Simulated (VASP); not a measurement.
A run of VASP 6.6.1:

POSCAR

```
Fe
1.0
   -1.4340100000      1.4340100000      1.4340100000
    1.4340100000     -1.4340100000      1.4340100000
    1.4340100000      1.4340100000     -1.4340100000
Fe
1
Direct
    0.0000000000      0.0000000000      0.0000000000
```

The input INCAR.step1:

```
ALGO = Normal ; EDIFF = 1E-5
ENCUT = 660 ; GGA = PE
GGA_COMPAT = F ; ISMEAR = -1
LASPH = T ; LCHARG = F
LREAL = F ; LWAVE = T
NBANDS = 10 ; NELM = 120
PREC = Accurate ; SIGMA = 0.1
```

File INCAR.step2:

```
ALGO = Normal ; EDIFF = 1E-6
ENCUT = 660 ; GGA_COMPAT = F
ISIF = 2 ; ISMEAR = -1
ISTART = 1 ; LASPH = T
LCHARG = F ; LMIXTAU = T
LREAL = F ; LWAVE = F
METAGGA = R2SCAN ; NBANDS = 10
NELM = 120 ; PREC = Accurate
SIGMA = 0.1
```

Contents of KPOINTS:

```
k-points
0
Gamma
  12 12 12
```

Potentials or basis: VASP PAW PBE potentials, release 64 (Fe).

Command:

```sh
$ cat potpaw_PBE.64/Fe/POTCAR > POTCAR
$ cp INCAR.step1 INCAR
$ mpirun -np 1 vasp_std > vasp.out
$ cp INCAR.step2 INCAR
$ mpirun -np 1 vasp_std > vasp.out
```

Hardware: 1 thread of Intel Xeon 8481C, with other jobs on the host.

Q: Estimate the wall time of this run.

A: It took 24 s on 1 thread of Intel Xeon 8481C, on a shared host, peak memory 0.15 GiB. Counts: k points 72.
